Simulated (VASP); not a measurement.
**AlN: single point with PBE**

The system is AlN.

```xyz
32
Lattice="6.2595 0.0000 0.0000 -3.1298 5.4209 0.0000 0.0000 0.0000 10.0348" Properties=species:S:1:pos:R:3 pbc="T T T"
Al    1.5638    0.9099    2.5186
Al   -0.0049    1.8151    5.0273
Al    1.5638    0.9098    7.5358
Al   -0.0049    1.8152   10.0443
Al   -0.0012    3.6204    2.5186
Al   -1.5699    4.5257    5.0270
Al   -0.0011    3.6203    7.5358
Al   -1.5697    4.5256   10.0446
Al    4.6934    0.9098    2.5186
Al    3.1249    1.8152    5.0270
Al    4.6935    0.9098    7.5359
Al    3.1248    1.8150   10.0446
Al    3.1286    3.6204    2.5185
Al    1.5601    4.5257    5.0271
Al    3.1287    3.6203    7.5358
Al    1.5598    4.5256   10.0445
N     1.5493    0.9178    4.4243
N     0.0094    1.8070    1.9156
N     1.5493    0.9179    9.4416
N     0.0094    1.8069    6.9331
N    -0.0157    3.6283    4.4242
N    -1.5553    4.5174    1.9157
N    -0.0156    3.6283    9.4416
N    -1.5555    4.5174    6.9328
N     4.6790    0.9178    4.4243
N     3.1392    1.8069    1.9157
N     4.6790    0.9178    9.4416
N     3.1391    1.8069    6.9329
N     3.1142    3.6283    4.4242
N     1.5742    4.5174    1.9157
N     3.1142    3.6283    9.4415
N     1.5743    4.5173    6.9329
```

```
Program                : VASP 6.6.1
Task                   : single point
Functional             : PBE
Potentials or basis    : VASP PAW PBE potentials, release 64 (Al, N)
Cutoff                 : 520 eV
k mesh                 : 1 × 1 × 1, shifted
Occupations            : fermi-dirac, width 0.01 eV
Spin                   : no spin polarisation
Dipole correction      : no
Further INCAR settings : LREAL = Auto; ALGO = Normal; EDIFF = 1e-06; NBANDS = 86
```

```
Pressure               : -0.6 GPa
Largest force          : 0.205 eV/Å
Band gap on the k mesh : 5.74 eV
```

Forces on the atoms (eV/Å):
```
Al   0.111 -0.067  0.000
Al  -0.115  0.068  0.001
Al   0.112 -0.068  0.003
Al  -0.114  0.065  0.009
Al   0.115 -0.072  0.002
Al  -0.112  0.065  0.004
Al   0.113 -0.068  0.001
Al  -0.119  0.067  0.004
Al   0.116 -0.067  0.001
Al  -0.116  0.064  0.005
Al   0.113 -0.068  0.001
Al  -0.116  0.070  0.004
Al   0.114 -0.070  0.000
Al  -0.119  0.065  0.004
Al   0.113 -0.069  0.004
Al  -0.110  0.065  0.005
N    0.174 -0.099 -0.001
N   -0.174  0.103 -0.006
N    0.174 -0.103 -0.003
N   -0.174  0.104 -0.003
N    0.177 -0.102  0.000
N   -0.177  0.103 -0.006
N    0.175 -0.102 -0.004
N   -0.172  0.103 -0.001
N    0.176 -0.101 -0.002
N   -0.174  0.105 -0.005
N    0.176 -0.101 -0.004
N   -0.172  0.103 -0.003
N    0.175 -0.101 -0.003
N   -0.172  0.103 -0.005
N    0.175 -0.101  0.001
N   -0.174  0.104 -0.003
```

Stress tensor (GPa, compression positive):
```
-1.70 -0.83  0.00
-0.83 -2.67 -0.01
 0.00 -0.01  2.53
```

Levels at points of the mesh, in eV from the valence-band top:
```csv
k point,band 60,band 61,band 62,band 63,band 64,band 65,band 66,band 67,band 68,band 69
"(0.25, 0.25, 0.25)",-0.45,-0.37,-0.37,-0.26,0.00,5.79,6.35,6.49,6.49,6.72
```

It took 4.9 min on 1 thread of Intel(R) Xeon(R) Platinum 8488C (Sapphire Rapids) (shared host), peak memory 0.46 GiB.

Caveat: the k points lie up to 0.58 Å⁻¹ apart; a shifted mesh leaves out Γ, where band edges can lie. A k mesh can miss the band edges.
